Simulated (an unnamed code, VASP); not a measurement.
# Two plane-wave programs on NiBTe3

```
CELL_PARAMETERS angstrom
4.77545 0.00000 0.00000
0.00000 4.77545 0.00000
0.00000 0.00000 4.77545
ATOMIC_POSITIONS crystal
Ni 0.50000 0.50000 0.50000
B 0.00000 0.00000 0.00000
Te 0.00000 0.50000 0.50000
Te 0.50000 0.00000 0.50000
Te 0.50000 0.50000 0.00000
```

Alike in both runs: task relaxation of cell and atoms; functional r2SCAN; k mesh 4 × 4 × 4; occupations gaussian, width 0.1 eV; no spin polarisation.

```csv
,VASP,unnamed code
version,VASP 6.6.1,unnamed code
potentials or method,"VASP PAW PBE potentials, release 64 (Ni, B, Te), cutoff 600 eV","scalar-relativistic, plane waves, PAW"
valence electrons in the cell,31,69
```

```tsv
	VASP	unnamed code	unnamed code less VASP
gap on the k mesh at the Fermi level, each at its own relaxed structure (eV)	none	none	-
relaxed volume (Å³/atom)	25.55	25.48	-0.071
relaxed cell length with the largest relative difference (Å)	5.036	5.032	-0.0046
```

VASP's potentials were made for PBE, not for r2SCAN. A gap of «none» marks a metal or a gap that the smearing closes. VASP's potentials hold 31 valence electrons a cell and the unnamed code's 69, so a difference there can come from the potentials and not from the codes.

Neither program's run includes spin-orbit coupling. Noted on VASP's run: the volume moved by over 15 %.

Cost of the runs:

- unnamed code: 43 s of wall time on 1 thread of an Arm Neoverse V2, started by `dft run input.yaml --threads 1 --pin off --max-ram 2560MiB --backend cpu --events-out ev --progress --plain --runs-dir out`.

Each time is that of a single run on a shared host, so it is rough. The unnamed code's time covers its whole relaxation, of 4 steps. The unnamed code was a development build.
